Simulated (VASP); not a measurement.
# WC (P1) in VASP: a series of runs

WC is run at these levels: PBE; tasks: single point.

All numbers are computed with VASP 6.6.1; they aren't measurements. Logs are shortened: lines on timing, memory, paths and dates and some standing lists are left out, and cuts for length are marked.

## (1) The cell of the first run

The typed cell holds 2 atoms: a = 2.901 Å, b = 2.938 Å, c = 2.830 Å, α = 90.62°, β = 91.71°, γ = 121.27°.

## (2) Single point, PBE (equal xy, yz and zx shear strains of -3 %)

The input, INCAR:

```
SYSTEM = WC
PREC = Accurate
ENCUT = 520
EDIFF = 1E-6
ISMEAR = -1
SIGMA = 0.05
LREAL = .FALSE.
LASPH = .TRUE.
NELM = 100
ALGO = Normal
ISIF = 2
LWAVE = .FALSE.
LCHARG = .FALSE.
GGA = PE
NBANDS = 16
```

The input, KPOINTS:

```
Automatic mesh
0
G
  13 13 12
  0 0 0
```

The input, POSCAR:

```
WC
1.0
    2.9005014360     -0.0435075215     -0.0435075215
   -1.4879293369      2.5336616881     -0.0159248581
   -0.0424350000     -0.0424350000      2.8290000000
W C
1 1
Direct
    0.0000000000      0.0000000000      0.0000000000
    0.6666666667      0.3333333333      0.5000000000
```

Potentials or basis: VASP PAW PBE potentials, release 64 (W_sv, C).

On the command line:

```console
$ cat potpaw_PBE.64/W_sv/POTCAR potpaw_PBE.64/C/POTCAR > POTCAR
$ mpirun -np 1 vasp_std > vasp.out
```

OUTCAR:

```text
SYSTEM = WC
   PREC = Accurate
   ENCUT = 520
   EDIFF = 1E-6
   ISMEAR = -1
   LREAL = .FALSE.
   LASPH = .TRUE.
   NELM = 100
   ISIF = 2
   GGA = PE

 ion  position               nearest neighbor table
   1  0.000  0.000  0.000-   2 2.13   2 2.16   2 2.20   2 2.22   2 2.22   2 2.22
   2  0.667  0.333  0.500-   1 2.13   1 2.16   1 2.20   1 2.22   1 2.22   1 2.22

  LATTYP: Found a triclinic cell.
 ALAT       =     2.9383037390
 B/A-ratio  =     1.7101520239
 C/A-ratio  =     1.3995971528
 COS(alpha) =     0.0005175700
 COS(beta)  =     0.3588213562
 COS(gamma) =     0.8697686736

  Lattice vectors:

 A1 = (   1.4879293369,  -2.5336616881,   0.0159248581)
 A2 = (   0.0753572378,  -5.0238158547,   0.0753572377)
 A3 = (   2.9429364360,  -0.0010725215,  -2.8725075215)

Analysis of symmetry for initial positions (statically):
=====================================================================
 Subroutine PRICEL returns:
 Original cell was already a primitive cell.

 Routine SETGRP: Setting up the symmetry group for a
 triclinic supercell.

 Subroutine GETGRP returns: Found  1 space group operations
 (whereof  1 operations were pure point group operations)
 out of a pool of  2 trial point group operations.

The static configuration has the point symmetry C_1 .

Analysis of symmetry for dynamics (positions and initial velocities):
=====================================================================
 Subroutine PRICEL returns:
 Original cell was already a primitive cell.

 Routine SETGRP: Setting up the symmetry group for a
 triclinic supercell.

 Subroutine GETGRP returns: Found  1 space group operations
 (whereof  1 operations were pure point group operations)
 out of a pool of  2 trial point group operations.

The dynamic configuration has the point symmetry C_1 .

 Subroutine INISYM returns: Found  1 space group operations
 (whereof  1 operations are pure point group operations),
 and found     1 'primitive' translations

----------------------------------------------------------------------------------------

                                     Primitive cell

  volume of cell :      20.5975

  direct lattice vectors                    reciprocal lattice vectors
     2.900501436 -0.043507522 -0.043507522     0.347958185  0.204395534  0.008285306
    -1.487929337  2.533661688 -0.015924858     0.006065265  0.398285722  0.006065265
    -0.042435000 -0.042435000  2.829000000     0.005385432  0.005385432  0.353643359

  length of vectors
     2.901153975  2.938303739  2.829636453     0.403634834  0.398378075  0.353725361

  position of ions in fractional coordinates (direct lattice)
     0.000000000  0.000000000  0.000000000
     0.666666667  0.333333333  0.500000000

  ion indices of the primitive-cell ions
   primitive index   ion index
                 1           1
                 2           2

----------------------------------------------------------------------------------------

 KPOINTS: Automatic mesh

Automatic generation of k-mesh.
 Grid dimensions read from file:
 generate k-points for:   13   13   12

 Generating k-lattice:

  Cartesian coordinates                     Fractional coordinates (reciprocal lattice)
     0.026766014  0.015722733  0.000637331     0.076923077 -0.000000000  0.000000000
     0.000466559  0.030637363  0.000466559     0.000000000  0.076923077  0.000000000
     0.000448786  0.000448786  0.029470280     0.000000000  0.000000000  0.083333333

  Length of vectors
     0.031048833  0.030644467  0.029477113

  Shift w.r.t. Gamma in fractional coordinates (k-lattice)
     0.000000000  0.000000000  0.000000000

 Subroutine IBZKPT returns following result:
 ===========================================

 Found   1015 irreducible k-points:

 Following reciprocal coordinates:
            Coordinates               Weight
  0.000000  0.000000  0.000000      1.000000
  0.076923 -0.000000 -0.000000      2.000000
  0.153846  0.000000  0.000000      2.000000
  0.230769 -0.000000 -0.000000      2.000000
  0.307692  0.000000  0.000000      2.000000
  0.384615 -0.000000 -0.000000      2.000000
[... 16 lines left out ...]
  0.153846  0.153846  0.000000      2.000000
  0.230769  0.153846  0.000000      2.000000
 [... further k-points ...]
   k-points           NKPTS =   1015   k-points in BZ     NKDIM =   1015   number of bands    NBANDS=     16
   number of dos      NEDOS =    301   number of ions     NIONS =      2
   total plane-waves  NPLWV =  13824
   dimension x,y,z NGX =    24 NGY =   24 NGZ =   24
   dimension x,y,z NGXF=    48 NGYF=   48 NGZF=   48
   ions per type =               1   1
   NGX,Y,Z   is equivalent  to a cutoff of  13.75, 13.58, 14.10 a.u.
   NGXF,Y,Z  is equivalent  to a cutoff of  27.51, 27.16, 28.20 a.u.
 SYSTEM =  WC
   PREC   = accura    normal or accurate (medium, high low for compatibility)
   ISTART =      0    job   : 0-new  1-cont  2-samecut
   ICHARG =      2    charge: 1-file 2-atom 10-const
   ISPIN  =      1    spin polarized calculation?
   LNONCOLLINEAR =      F non collinear calculations
   LSORBIT =      F    spin-orbit coupling
   LASPH  =      T    aspherical Exc in radial PAW
   ENCUT  =  520.0 eV  38.22 Ry    6.18 a.u.   5.39  5.46  5.26*2*pi/ulx,y,z
   NELM   =    100;   NELMIN=  2; NELMDL= -5     # of ELM steps
   EDIFF  = 0.1E-05   stopping-criterion for ELM
   LREAL  =      F    real-space projection
   EDIFFG = 0.1E-04   stopping-criterion for IOM
   NSW    =      0    number of steps for IOM
   IBRION =     -1    ionic relax: 0-MD 1-quasi-New 2-CG
   NFREE  =      0    steps in history (QN), initial steepest desc. (CG)
   ISIF   =      2    stress and relaxation
   ISYM   =      2    0-nonsym 1-usesym 2-fastsym
   POTIM  = 0.5000    time-step for ionic-motion
   TEBEG  =    0.0;   TEEND  =   0.0 temperature during run
   PSTRESS=    0.0 pullay stress
   NELECT =      18.0000    total number of electrons
   NUPDOWN=      -1.0000    fix difference up-down
   EMIN   =  10.00;   EMAX   =-10.00  energy-range for DOS
   EFERMI =   0.00;   METHOD = LEGACY
   ISMEAR =    -1;   SIGMA  =   0.05  broadening in eV -4-tet -1-fermi 0-gaus
   EFERMI_NEDOS =   21; number of points for ismear=-14 and -15
   IALGO  =     38    algorithm
   IMIX   =      4    mixing-type and parameters
     AMIX     =   0.40;   BMIX     =  1.00
     AMIX_MAG =   1.60;   BMIX_MAG =  1.00
  volume/ion in A,a.u.               =      10.30        69.50
  Fermi-wavevector in a.u.,A,eV,Ry     =   1.565169  2.957740 33.330912  2.449753
  Thomas-Fermi vector in A             =   2.667685
   LORBIT       =      0    0 simple, 1 ext, 2 COOP (PROOUT), +10 PAW based schemes
   GGA     = PE    functional components
   LHFCALC =     F    Hartree Fock is set to
   AEXX    =    0.0000 exact exchange contribution
   IVDW    =     0    specifies the selected vdW correction
   LEPSILON=     F    determine dielectric tensor
   LRPA    =     F    only Hartree local field effects (RPA)
 non-spin polarized calculation
  energy-cutoff  :      520.00
  volume of cell :       20.60
 maximum number of plane-waves:       571
 NGX is ok and might be reduce to    24

 number of electron      18.0000000 magnetization

 Free energy of the ion-electron system (eV)
  ---------------------------------------------------
  ext. energy  EPLUGINS =         0.00000000
  ---------------------------------------------------
  free energy    TOTEN  =       -22.38150348 eV

  energy without entropy =      -22.37934686  energy(sigma->0) =      -22.38042517

 E-fermi :  11.2047     XC(G=0): -13.8396

 val. band max:       11.2044961239   @ k =   0.2308   0.4615   0.0000
 cond. band min:      11.2065990492   @ k =   0.0769   0.0769   0.3333
 fundamental gap:      0.0021029253
 Fermi energy:        11.2046573596

 k-point     1 :       0.0000    0.0000    0.0000
  band No.  band energies     occupation
      1     -62.7919      2.00000
      2     -26.7734      2.00000
      3     -26.7018      2.00000
      4     -26.6408      2.00000
      5      -3.3210      2.00000
      6       6.8378      2.00000
[... 8 lines left out ...]
     15      25.6622      0.00000
     16      27.7115      0.00000

 k-point     2 :       0.0769   -0.0000   -0.0000
  band No.  band energies     occupation
      1     -62.7882      2.00000
      2     -26.7666      2.00000
      3     -26.7198      2.00000
      4     -26.6884      2.00000
      5      -3.1591      2.00000
      6       6.8909      2.00000
[... 8 lines left out ...]
     15      25.3220      0.00000
     16      28.0589      0.00000

 k-point     3 :       0.1538    0.0000    0.0000
  band No.  band energies     occupation
      1     -62.7778      2.00000
      2     -26.8439      2.00000
      3     -26.7478      2.00000
      4     -26.7435      2.00000
      5      -2.6981      2.00000
      6       6.6350      2.00000
[... 8 lines left out ...]
     15      24.9613      0.00000
     16      28.9965      0.00000

 k-point     4 :       0.2308   -0.0000   -0.0000
  band No.  band energies     occupation
      1     -62.7632      2.00000
      2     -27.0413      2.00000
      3     -26.7942      2.00000
      4     -26.7205      2.00000
      5      -2.0089      2.00000
      6       5.8672      2.00000
[... 8 lines left out ...]
     15      25.2013      0.00000
     16      29.3683      0.00000

 k-point     5 :       0.3077    0.0000    0.0000
  band No.  band energies     occupation
      1     -62.7476      2.00000
      2     -27.2460      2.00000
      3     -26.8459      2.00000
      4     -26.6918      2.00000
      5      -1.2029      2.00000
      6       5.1083      2.00000
[... 8 lines left out ...]
     15      26.1748      0.00000
     16      28.6169      0.00000

 k-point     6 :       0.3846   -0.0000   -0.0000
  band No.  band energies     occupation
      1     -62.7347      2.00000
      2     -27.4115      2.00000
      3     -26.8882      2.00000
      4     -26.6679      2.00000
      5      -0.4406      2.00000
      6       4.5306      2.00000
[... 8 lines left out ...]
     15      25.7082      0.00000
     16      28.4425      0.00000

 k-point     7 :       0.4615    0.0000    0.0000
  band No.  band energies     occupation
      1     -62.7274      2.00000
      2     -27.5033      2.00000
      3     -26.9119      2.00000
      4     -26.6543      2.00000
      5       0.0524      2.00000
      6       4.2112      2.00000
[... 8 lines left out ...]
     15      24.2963      0.00000
     16      29.4314      0.00000

 k-point     8 :       0.0000    0.0769    0.0000
  band No.  band energies     occupation
      1     -62.7884      2.00000
      2     -26.7670      2.00000
      3     -26.7346      2.00000
      4     -26.6702      2.00000
      5      -3.1638      2.00000
      6       6.8795      2.00000
[... 8 lines left out ...]
     15      25.3394      0.00000
     16      28.1592      0.00000

 k-point     9 :       0.0769    0.0769    0.0000
  band No.  band energies     occupation
      1     -62.7811      2.00000
      2     -26.8039      2.00000
      3     -26.7534      2.00000
      4     -26.7269      2.00000
      5      -2.8477      2.00000
      6       6.7976      2.00000
[... 8 lines left out ...]
     15      25.0168      0.00000
     16      28.6452      0.00000
[... 172 lines left out ...]
 k-point    19 :      -0.1538    0.0769   -0.0000
  band No.  band energies     occupation
      1     -62.7820      2.00000
      2     -26.8222      2.00000
      3     -26.7548      2.00000
      4     -26.6979      2.00000
      5      -2.8609      2.00000
      6       6.7220      2.00000
[... 8 lines left out ...]
     15      25.0642      0.00000
     16      28.7141      0.00000

 k-point    20 :      -0.0769    0.0769    0.0000
  band No.  band energies     occupation
      1     -62.7887      2.00000
      2     -26.7673      2.00000
      3     -26.7483      2.00000
      4     -26.6526      2.00000
      5      -3.1685      2.00000
      6       6.8627      2.00000
[... 8 lines left out ...]
     15      25.3607      0.00000
     16      28.3002      0.00000

 k-point    21 :      -0.0000    0.1538   -0.0000
  band No.  band energies     occupation
      1     -62.7788      2.00000
      2     -26.8613      2.00000
      3     -26.7490      2.00000
      4     -26.7137      2.00000
      5      -2.7156      2.00000
      6       6.5704      2.00000
[... 8 lines left out ...]
     15      24.9927      0.00000
     16      29.0676      0.00000

 k-point    22 :       0.0769    0.1538    0.0000
  band No.  band energies     occupation
      1     -62.7692      2.00000
      2     -26.9779      2.00000
      3     -26.7593      2.00000
      4     -26.7310      2.00000
      5      -2.2796      2.00000
      6       6.1511      2.00000
[... 8 lines left out ...]
     15      24.9820      0.00000
     16      29.3793      0.00000

 k-point    23 :       0.1538    0.1538    0.0000
  band No.  band energies     occupation
      1     -62.7560      2.00000
      2     -27.1321      2.00000
      3     -26.8246      2.00000
      4     -26.7071      2.00000
      5      -1.6241      2.00000
      6       5.5368      2.00000
[... 8 lines left out ...]
     15      25.3940      0.00000
     16      29.2063      0.00000

 k-point    24 :       0.2308    0.1538    0.0000
  band No.  band energies     occupation
      1     -62.7423      2.00000
      2     -27.2824      2.00000
      3     -26.9003      2.00000
      4     -26.6817      2.00000
      5      -0.8489      2.00000
      6       4.9480      2.00000
[... 8 lines left out ...]
     15      26.2887      0.00000
     16      28.4020      0.00000

 [... further k-points ...]
[... 5 lines left out ...]
  --------------------------------------------------------------------------------------
  -------------------------------------------------------------------------------------
  Total        1.3362384      1.3633491      1.4188042      1.0306702      1.2819797      1.2844481
  in kB      103.9395825    106.0483929    110.3619773     80.1708923     99.7190571     99.9110608
  external PRESSURE =     106.7833176 kB  Pullay stress =       0.0000000 kB

 VOLUME and BASIS-vectors are now :
 -----------------------------------------------------------------------------
  energy-cutoff  :      520.00
  volume of cell :       20.60
      direct lattice vectors                 reciprocal lattice vectors
     2.900501436 -0.043507522 -0.043507522     0.347958185  0.204395534  0.008285306
    -1.487929337  2.533661688 -0.015924858     0.006065265  0.398285722  0.006065265
    -0.042435000 -0.042435000  2.829000000     0.005385432  0.005385432  0.353643359

 POSITION                                       TOTAL-FORCE (eV/Angst)
 -----------------------------------------------------------------------------------
      0.00000      0.00000      0.00000        -0.234100     -0.001628     -0.058479
      1.41647      0.79433      1.38019         0.234100      0.001628      0.058479
 -----------------------------------------------------------------------------------
    total drift:                                0.000052     -0.000061      0.000012

  FREE ENERGIE OF THE ION-ELECTRON SYSTEM (eV)
  ---------------------------------------------------
  free  energy   TOTEN  =       -22.3815034772 eV

  energy  without entropy=      -22.3793468610  energy(sigma->0) =      -22.38042517
```

It took 80 s on 1 thread of Intel Xeon 6975P-C (Granite Rapids), shared host; peak memory 0.42 GiB.

Results:

| Item | Value |
| --- | --- |
| Free energy | -22.3815 eV |
| Pressure | 10.7 GPa |
| Largest force | 0.241 eV/Å |
| Band gap on the k mesh | zero (bands 9 and 10 overlap by 1.17 eV) |

Forces on the atoms (eV/Å):
```
W   -0.234 -0.002 -0.058
C    0.234  0.002  0.058
```

Caveat: the cell differs from its parent crystal (equal xy, yz and zx shear strains of -3 %); the cell stands under pressure; spin-orbit coupling is left out, which moves the levels of the heavy elements.

## (3) Single point, PBE (equal xy, yz and zx shear strains of -1 %)

The input, INCAR:

```
  ALGO = Normal
  EDIFF = 1E-6
  ENCUT = 520
  GGA = PE
  ISIF = 2
  ISMEAR = -1
  LASPH = T
  LCHARG = T
  LELF = T
  LREAL = F
  LVHAR = T
  LWAVE = F
  NBANDS = 16
  NELM = 80
  PREC = Accurate
  SIGMA = 0.05
```

The input, KPOINTS:

```
k-points
0
Gamma
  13 13 12
```

The input, POSCAR:

```
WC
1.0
    2.9005014360     -0.0145025072     -0.0145025072
   -1.4628102576      2.5191591809     -0.0053082861
   -0.0141450000     -0.0141450000      2.8290000000
W C
1 1
Direct
    0.0000000000      0.0000000000      0.0000000000
    0.6666666667      0.3333333333      0.5000000000
```

Potentials or basis: VASP PAW PBE potentials, release 64 (W_sv, C).

On the command line:

```console
$ cat potpaw_PBE.64/W_sv/POTCAR potpaw_PBE.64/C/POTCAR > POTCAR
$ mpirun -np 1 vasp_std > vasp.out
```

Run time: 81 s. Hardware: 1 thread of Intel Xeon 6975P-C (Granite Rapids), shared host; peak memory 0.42 GiB.

It converged, with:

- Free energy: -22.4302 eV
- Pressure: 9.7 GPa
- Largest force: 0.069 eV/Å
- Band gap on the k mesh: zero (bands 9 and 10 overlap by 1.18 eV)

Forces on the atoms (eV/Å):
```
W   -0.068  0.000 -0.007
C    0.068  0.000  0.007
```

Stress tensor (GPa, compression positive):
```
9.52 2.50 3.26
2.50 9.52 3.26
3.26 3.26 9.99
```

Levels at points of the mesh, in eV from the Fermi level:
| k point | band 7 | band 8 | band 9 | band 10 | band 11 | band 12 |
| --- | --- | --- | --- | --- | --- | --- |
| (0.00, 0.00, 0.00) | -3.46 | -3.30 | 0.08 | 3.23 | 3.27 | 5.61 |
| (0.00, 0.00, 0.50) | -2.07 | -2.03 | -0.70 | -0.51 | 3.70 | 4.46 |

Caveat: the cell differs from its parent crystal (equal xy, yz and zx shear strains of -1 %); the cell stands under pressure; spin-orbit coupling is left out, which moves the levels of the heavy elements.

## (4) Single point, PBE (equal xy, yz and zx shear strains of +2 %)

The input, INCAR:

```
SYSTEM = WC
PREC = Accurate
ENCUT = 520
EDIFF = 1E-6
ISMEAR = -1
SIGMA = 0.05
LREAL = .FALSE.
LASPH = .TRUE.
NELM = 60
ALGO = Normal
ISIF = 2
LWAVE = .FALSE.
LCHARG = .FALSE.
GGA = PE
NBANDS = 16
```

The input, KPOINTS:

```
Automatic mesh
0
G
  13 13 12
  0 0 0
```

The input, POSCAR:

```
WC
1.0
    2.9005014360      0.0290050144      0.0290050144
   -1.4251316387      2.4974054201      0.0106165721
    0.0282900000      0.0282900000      2.8290000000
W C
1 1
Direct
    0.0000000000      0.0000000000      0.0000000000
    0.6666666667      0.3333333333      0.5000000000
```

On the command line:

```console
$ cat potpaw_PBE.64/W_sv/POTCAR potpaw_PBE.64/C/POTCAR > POTCAR
$ mpirun -np 1 vasp_std > vasp.out
```

Run time: 79 s. Hardware: 1 thread of Intel Xeon 6975P-C (Granite Rapids), shared host; peak memory 0.42 GiB.

Results (log left out):

```yaml
Free_energy: -22.4132 eV
Pressure: 10.0 GPa
Largest_force: 0.100 eV/Å
Band_gap_on_the_k_mesh: zero (bands 9 and 10 overlap by 1.20 eV)
```

Forces on the atoms (eV/Å):
```
W    0.097  0.001 -0.025
C   -0.097 -0.001  0.025
```

Stress tensor (GPa, compression positive):
```
 9.83 -4.89 -6.30
-4.89  9.90 -6.29
-6.30 -6.29 10.37
```

Levels at points of the mesh, in eV from the Fermi level:
```csv
k point,band 5,band 6,band 7,band 8,band 9,band 10,band 11,band 12,band 13,band 14
"(0.00, 0.00, 0.00)",-14.52,-4.36,-3.55,-3.22,0.08,3.16,3.28,5.59,5.78,6.44
"(0.00, 0.00, 0.50)",-10.44,-8.71,-2.11,-2.01,-0.80,-0.40,3.69,4.41,4.65,10.02
```

Caveat: the cell differs from its parent crystal (equal xy, yz and zx shear strains of +2 %); the cell stands under pressure; spin-orbit coupling is left out, which moves the levels of the heavy elements.

## (5) Overview

| cell | gap on the mesh (eV) | pressure (GPa) | largest force (eV/Å) |
| --- | --- | --- | --- |
| a = 2.901, b = 2.938, c = 2.830 Å, angles 90.6, 91.7, 121.3°, 2 atoms | none | 10.7 | 0.24 |
| a = 2.901, b = 2.913, c = 2.829 Å, angles 90.2, 90.6, 120.4°, 2 atoms | none | 9.7 | 0.07 |
| a = 2.901, b = 2.875, c = 2.829 Å, angles 89.6, 88.8, 119.1°, 2 atoms | none | 10.0 | 0.10 |

Alike in all rows: task single point; level PBE; potentials or basis VASP PAW PBE potentials, release 64 (W_sv, C); no spin polarisation; k mesh 13 × 13 × 12; cutoff (eV) 520; smearing fermi-dirac 0.05 eV.

Caveats: the cell stands under pressure; spin-orbit coupling is left out, which moves the levels of the heavy elements.

Absolute energies hang on the potentials; compare differences alone.
